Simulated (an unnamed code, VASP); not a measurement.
## One calculation of C, two programs

INCAR

```
  ALGO = Normal
  EDIFF = 1E-7
  ENCUT = 520
  GGA = PE
  ISIF = 2
  ISMEAR = 0
  IVDW = 12
  LASPH = T
  LCHARG = T
  LELF = T
  LREAL = F
  LVHAR = T
  LWAVE = F
  NBANDS = 31
  NELM = 80
  PREC = Accurate
  SIGMA = 0.05
```

KPOINTS

```
k-points
0
Gamma
  7 11 3
```

Contents of POSCAR:

```
C
1.0
    0.0000000000      1.4231666446     -3.3613878322
   -2.4649969361      0.0000000000      0.0000000000
    3.2866625815     10.1602959301      0.4432667438
C
10
Direct
   -0.1819050892      0.7918963142      0.8939222356
    0.7092774950      0.6916482362      0.0687361772
    0.7364818490      0.4667102557      0.2750326918
   -0.2363137971      1.2417722752      0.4813292064
   -0.2091094432      1.0168342947      0.6876257210
    0.7179268589      0.2834137833      0.1375603374
   -0.2548687872      1.0584758027      0.3438568521
   -0.2276644332      0.8335378222      0.5501533667
   -0.2004600793      1.6085998417      0.7564498813
   -0.1732557254      1.3836618612      0.9627463959
```

Input for the unnamed code:

```yaml
crystal:
  lattice:
    - [0.0, 1.4231666446, -3.3613878322]
    - [-2.4649969361, 0.0, 0.0]
    - [3.2866625815, 10.1602959301, 0.4432667438]
  atoms:
    - { symbol: C, position: [-0.1819050892, 0.7918963142, 0.8939222356] }
    - { symbol: C, position: [0.709277495, 0.6916482362, 0.0687361772] }
    - { symbol: C, position: [0.736481849, 0.4667102557, 0.2750326918] }
    - { symbol: C, position: [-0.2363137971, 1.2417722752, 0.4813292064] }
    - { symbol: C, position: [-0.2091094432, 1.0168342947, 0.687625721] }
    - { symbol: C, position: [0.7179268589, 0.2834137833, 0.1375603374] }
    - { symbol: C, position: [-0.2548687872, 1.0584758027, 0.3438568521] }
    - { symbol: C, position: [-0.2276644332, 0.8335378222, 0.5501533667] }
    - { symbol: C, position: [-0.2004600793, 1.6085998417, 0.7564498813] }
    - { symbol: C, position: [-0.1732557254, 1.3836618612, 0.9627463959] }
basis:
  ecutwfc: 520.0
kpoints:
  mp_grid: { grid: [7, 11, 3] }
hamiltonian:
  xc: pbe
  dispersion: d3bj
scf:
  occupations: { method: gaussian, width: 0.05 }
output:
  forces: true
  stress: true
  eigenvalues: true
```

Alike in both runs: task single point; functional PBE; dispersion D3(BJ); k mesh 7 × 11 × 3; occupations gaussian, width 0.05 eV; no spin polarisation.

|  | VASP | unnamed code |
| --- | --- | --- |
| version | VASP 6.6.1 | unnamed code |
| potentials or method | VASP PAW PBE potentials, release 64 (C) | scalar-relativistic, plane waves, PAW |
| plane-wave cutoff (eV) | 520 | 520 |
| valence electrons in the cell | 40 | 40 |

The unnamed code gave:

| Property | Result |
| --- | --- |
| gap on the k mesh at the Fermi level (eV) | 0.29 |
| least direct gap on the mesh (eV) | 0.29 |
| rms of the force components (eV/Å) | 8.462 |

Question: Estimate VASP's values.

Answer: gap on the k mesh at the Fermi level (eV): 0.29; least direct gap on the mesh (eV): 0.29; rms of the force components (eV/Å): 8.564.

Atom by atom the forces differ by 0.113 eV/Å (rms over components).

Cost of the runs:

|  | unnamed code | VASP |
| --- | --- | --- |
| wall time | 8.3 s | not given |
| run on | 2 threads | 1 core |
| processor | Intel Xeon Platinum 8488C (Sapphire Rapids) | Intel Xeon 8259CL |
| launch command | `dft run input.yaml --threads 2 --pin off --max-ram 4096MiB --backend cpu --events-out ev --progress --plain --runs-dir out` | `mpirun -np 1 vasp_std > vasp.out` |

Each time is that of a single run on a shared host, so it is rough. A time includes anything else that the run computed. The unnamed code was a development build.
